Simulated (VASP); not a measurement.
Input of a VASP 6.6.1 run:

File INCAR:

```
SYSTEM = Mg33S31
PREC = Accurate
ENCUT = 400
EDIFF = 1E-6
ISMEAR = -1
SIGMA = 0.05
LREAL = Auto
LASPH = .True.
NELM = 200
ALGO = Normal
ISIF = 2
LWAVE = .False.
LCHARG = .False.
ISPIN = 2
MAGMOM = 0 0 0 0 0 0 0 0 0 0 0 0 0 0 0 0 0 0 0 0 0 0 0 0 0 0 0 0 0 0 0 0.143 0 0 0 0.143 0 0 0 0.143 0 0.143 0 0.143 0 0 0 0 0 0 0.143 0.143 0 0 0 0 0 0 0 0 0 0 0 0
LORBIT = 11
GGA = PS
NELECT = 249.0
ISYM = -1
NBANDS = 168
GGA_COMPAT = .False.
```

KPOINTS

```
explicit points
1
Reciprocal
  0.25000000   0.25000000   0.25000000 1
```

File POSCAR:

```
Mg33S31
1.0
   10.3639610000      0.0000000000      0.0000000000
    0.0000000000     10.3639610000      0.0000000000
    0.0000000000      0.0000000000     10.3639610000
S Mg
31 33
Direct
    0.2481940000      0.0029310000      0.0035070000
    0.2502490000      0.9836670000      0.4989950000
    0.2503070000      0.4984730000      0.9842000000
    0.7477670000      0.0015900000      0.0021530000
    0.7462970000      0.0030990000      0.5017240000
    0.7462750000      0.5011040000      0.0036610000
    0.7664140000      0.4992670000      0.4997710000
    0.9992730000      0.2524480000      0.0034360000
    0.9995920000      0.2520900000      0.5022410000
    0.0000550000      0.7491810000      0.0012590000
    0.0043280000      0.7451990000      0.5004460000
    0.4952360000      0.2538170000      0.0038330000
    0.4868680000      0.2632500000      0.5042780000
    0.4970350000      0.7501610000      0.0035210000
    0.4970560000      0.7494550000      0.5025510000
    0.9992830000      0.0028540000      0.2530450000
    0.0000600000      0.0006950000      0.7497880000
    0.9995020000      0.5015780000      0.2526290000
    0.0043120000      0.4998560000      0.7458060000
    0.4952390000      0.0032380000      0.2543660000
    0.4970610000      0.0029640000      0.7507580000
    0.4867310000      0.5036700000      0.2640690000
    0.4970350000      0.5020170000      0.7501140000
    0.2457440000      0.2645190000      0.2651620000
    0.2478480000      0.2520150000      0.7497030000
    0.2478470000      0.7490620000      0.2525960000
    0.2494410000      0.7453210000      0.7458870000
    0.7464110000      0.2537600000      0.2543300000
    0.7464130000      0.2526440000      0.7509760000
    0.7464280000      0.7503780000      0.2532250000
    0.7487600000      0.7492360000      0.7498280000
    0.3313270000      0.4200490000      0.4206920000
    0.9967720000      0.0005980000      0.0012020000
    0.9945330000      0.9949410000      0.5012760000
    0.9945250000      0.5006940000      0.9955150000
    0.0001010000      0.4999130000      0.5005170000
    0.4992170000      0.0014620000      0.0020400000
    0.4996430000      0.9991200000      0.5029100000
    0.4996230000      0.5023300000      0.9996240000
    0.5470120000      0.5213650000      0.5219540000
    0.2469150000      0.2494550000      0.9987770000
    0.2283970000      0.2036320000      0.5204830000
    0.2486460000      0.7544510000      0.9956370000
    0.2494270000      0.7498180000      0.5006180000
    0.7477980000      0.2501430000      0.0021870000
    0.7504110000      0.2498670000      0.5029670000
    0.7486580000      0.7525280000      0.0013610000
    0.7547140000      0.7550260000      0.5014260000
    0.2468920000      0.9982000000      0.2499970000
    0.2486600000      0.9950810000      0.7550310000
    0.2283750000      0.5198330000      0.2041830000
    0.2493760000      0.5000660000      0.7504030000
    0.7478190000      0.0015820000      0.2507130000
    0.7486740000      0.0007690000      0.7531210000
    0.7504270000      0.5023890000      0.2504010000
    0.7547060000      0.5008590000      0.7555540000
    0.9937890000      0.2509520000      0.2515670000
    0.9950590000      0.2495480000      0.7547830000
    0.9950650000      0.7541760000      0.2501010000
    0.9981140000      0.7513690000      0.7519650000
    0.5033010000      0.2462730000      0.2468500000
    0.4985290000      0.2510470000      0.7561320000
    0.4985150000      0.7555150000      0.2516010000
    0.4997550000      0.7545080000      0.7550640000
```

Potentials or basis: VASP PAW PBE potentials, release 64 (S, Mg).

Launch:

```console
$ cat potpaw_PBE.64/S/POTCAR potpaw_PBE.64/Mg/POTCAR > POTCAR
$ mpirun -np 1 vasp_std > vasp.out
```

Task: Estimate the net moment.

Result: 1.00 μB per cell.

Task: Estimate the site moments.

Result: S +0.01, -0.00, +0.00, +0.02 (each value once); Mg +0.07, -0.00, +0.00, +0.01 (each value once) μB.

Forces on the atoms (eV/Å):
```
S    0.001  0.000  0.000
S    0.003 -0.009 -0.001
S    0.000 -0.004 -0.003
S   -0.001  0.001  0.003
S    0.000  0.000 -0.002
S    0.000  0.001  0.001
S    0.005 -0.003  0.001
S    0.000  0.000  0.000
S   -0.004  0.000  0.000
S    0.000  0.000  0.003
S    0.000  0.000 -0.003
S    0.000  0.000  0.002
S   -0.003  0.007 -0.004
S    0.001  0.001  0.000
S   -0.002  0.006  0.003
S   -0.002 -0.001 -0.001
S    0.001  0.002 -0.001
S    0.004  0.003  0.001
S    0.000 -0.002 -0.001
S    0.001  0.000  0.000
S    0.000 -0.002  0.001
S    0.006 -0.002 -0.005
S    0.000  0.000 -0.004
S    0.002  0.004  0.002
S    0.000  0.002  0.001
S   -0.002  0.003  0.001
S    0.004  0.000 -0.001
S    0.000 -0.001  0.000
S    0.001  0.000  0.000
S    0.000  0.001 -0.001
S   -0.001  0.000 -0.001
Mg  -0.003 -0.005 -0.001
Mg  -0.002  0.001 -0.001
Mg   0.002  0.001  0.000
Mg   0.002  0.000  0.002
Mg  -0.004  0.001 -0.003
Mg   0.001  0.001  0.002
Mg  -0.003 -0.005  0.002
Mg  -0.001  0.002 -0.001
Mg   0.007  0.006  0.009
Mg  -0.004  0.001 -0.003
Mg  -0.006 -0.015  0.007
Mg  -0.001 -0.001  0.002
Mg  -0.001  0.005  0.000
Mg  -0.001  0.000 -0.001
Mg   0.004  0.001 -0.002
Mg   0.000  0.002 -0.002
Mg  -0.001 -0.002  0.001
Mg  -0.002 -0.003  0.003
Mg  -0.001  0.001 -0.002
Mg  -0.008  0.007 -0.012
Mg   0.001 -0.001  0.003
Mg  -0.002  0.000  0.001
Mg   0.000  0.000  0.002
Mg   0.002 -0.004  0.002
Mg  -0.001  0.001 -0.002
Mg  -0.002  0.000  0.001
Mg   0.002 -0.003  0.000
Mg   0.004  0.000  0.001
Mg   0.001  0.001 -0.001
Mg  -0.002 -0.002  0.000
Mg   0.002 -0.001  0.004
Mg   0.001  0.005  0.000
Mg   0.000 -0.001 -0.001
```

Caveat: the cell carries a net charge on a neutralising background, which shifts energy and pressure; the PAW data sets were made with another functional, which shifts forces and pressure a little.

The PBEsol single point behind this (64 atoms in its input) took 9.9 min of wall time on one MPI rank of Intel Xeon Platinum 8488C (Sapphire Rapids). The host was shared, so the time is rough.
